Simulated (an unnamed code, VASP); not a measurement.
# GaSb in VASP and in the unnamed code

```xyz
2
Lattice="0.0000 3.0793 3.0793 3.0793 0.0000 3.0793 3.0793 3.0793 0.0000" Properties=species:S:1:pos:R:3 pbc="T T T"
Sb    4.6189    4.6189    4.6189
Ga    0.0000    0.0000    0.0000
```

Alike in both runs: task single point; functional r2SCAN0; k mesh 4 × 4 × 4; occupations fermi-dirac, width 0.05 eV; no spin polarisation.

|  | VASP | unnamed code |
| --- | --- | --- |
| version | VASP 6.6.1 | unnamed code |
| potentials or method | VASP PAW PBE potentials, release 64 (Sb, Ga_d) | unnamed-code PAW |
| plane-wave cutoff (eV) | 520 | 500 |
| valence electrons in the cell | 18 | 28 |

The unnamed code gave:

```
gap on the k mesh at the Fermi level (eV) : 1.56
least direct gap on the mesh (eV)         : 1.56
pressure (GPa)                            : -1.6
```

Q: Which values does VASP return?

A: gap on the k mesh at the Fermi level (eV): 1.64; least direct gap on the mesh (eV): 1.64; pressure (GPa): -2.2.

VASP's potentials were made for PBE, not for r2SCAN0. VASP's potentials hold 18 valence electrons a cell and the unnamed code's 28, so a difference there can come from the potentials and not from the codes.

The k mesh is coarse, so the values compare programs but aren't converged. Neither program's run includes spin-orbit coupling.

Run times:

|  | VASP | unnamed code |
| --- | --- | --- |
| wall time | not given | 16 s |
| run on | 1 core | 2 threads |
| processor | AMD EPYC 9R45 (Zen 5) | Intel Xeon at 2.6 GHz (Ice Lake) |
| launch command | `mpirun -np 1 vasp_std > vasp.out` | `dft run input.yaml --threads 2 --pin off --max-ram 5632MiB --backend cpu --events-out ev --progress --plain --runs-dir out` |

Each run was timed once on a shared host, so it is rough. A run may also have computed things that aren't shown. The unnamed code was a development build. These times show the scale of the cost.
